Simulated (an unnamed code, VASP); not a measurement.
**One calculation of BaTe, two programs**

```
CELL_PARAMETERS angstrom
0.00000 3.39860 3.39860
3.39860 0.00000 3.39860
3.39860 3.39860 0.00000
ATOMIC_POSITIONS crystal
Ba 0.00000 0.00000 0.00000
Te 0.50000 0.50000 0.50000
```

Change from the starting cell: volume scaled by 0.99, crystal datasets.

Alike in both runs: task electric field gradients; functional PBEsol; k mesh 10 × 10 × 10; occupations fermi-dirac, width 0.05 eV; no spin polarisation.

|  | VASP | unnamed code |
| --- | --- | --- |
| version | VASP 6.6.1 | unnamed code |
| potentials or method | VASP PAW PBE potentials, release 64 (Ba_sv, Te), cutoff 520 eV | all-electron PAW with datasets made for the crystal, scalar-relativistic |

```tsv
	VASP	unnamed code	unnamed code less VASP
pressure (GPa)	2.8	2.3	-0.47
```

VASP's potentials were made for PBE, not for PBEsol. The unnamed code ran all-electron here, and VASP with PAW potentials.

Spin-orbit coupling is off throughout.

How long it took:

- unnamed code: 10 s of wall time on 1 thread of an Intel Xeon Platinum 8488C (Sapphire Rapids), started by `dft run input.yaml --threads 1 --pin off --max-ram 3072MiB --backend cpu --events-out ev --progress --plain --runs-dir out`.

Each time is that of a single run on a host shared with other jobs, which can slow it. A run may also have computed things that aren't shown. The unnamed code was a development build.
